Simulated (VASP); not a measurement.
Set up this calculation in VASP 6.6.1, as the native input.

| Property | Result |
| --- | --- |
| Task | single point |
| Functional | PBE |
| Dispersion | D4 |
| Potentials or basis | VASP PAW PBE potentials, release 64 (Te) |
| Cutoff | 520 eV |
| k mesh | 6 × 6 × 4 |
| Occupations | fermi-dirac, width 0.02 eV |
| Spin | no spin polarisation |
| Dipole correction | no |
| Further INCAR settings | ALGO = Normal; EDIFF = 1e-06; NBANDS = 16 |

The structure of Te lies in POSCAR:

```
Te
1.0
    4.3167710688      0.0000000000      0.0000000000
   -2.1583855344      3.7384334079      0.0000000000
    0.0000000000      0.0000000000      5.9768487411
Te
3
Direct
    0.2830530013      0.0000000000      0.3333333333
    0.0000000000      0.2830530013      0.6666666667
    0.7169469987      0.7169469987      0.0000000000
```

The input as run:

INCAR

```
SYSTEM = Te
PREC = Accurate ; ENCUT = 520
EDIFF = 1E-6 ; ISMEAR = -1
SIGMA = 0.02 ; LREAL = .FALSE.
LASPH = .TRUE. ; NELM = 60
ALGO = Normal ; ISIF = 2
LWAVE = .FALSE. ; LCHARG = .FALSE.
GGA = PE ; IVDW = 13
NBANDS = 16
```

KPOINTS

```
Automatic mesh
0
G
  6 6 4
  0 0 0
```

Potentials or basis: VASP PAW PBE potentials, release 64 (Te).

Command:

```console
$ cat potpaw_PBE.64/Te/POTCAR > POTCAR
$ mpirun -np 1 vasp_std > vasp.out
```

It gave:

* Pressure: 0.0 GPa
* Largest force: 0.010 eV/Å
* Dispersion energy per atom: -0.500 eV

Caveat: pairwise dispersion overbinds metals, which lowers pressure and volume.

Wall time 12 s on 1 thread of Intel(R) Xeon(R) 6975P-C (Granite Rapids) (shared host), peak memory 0.21 GiB.
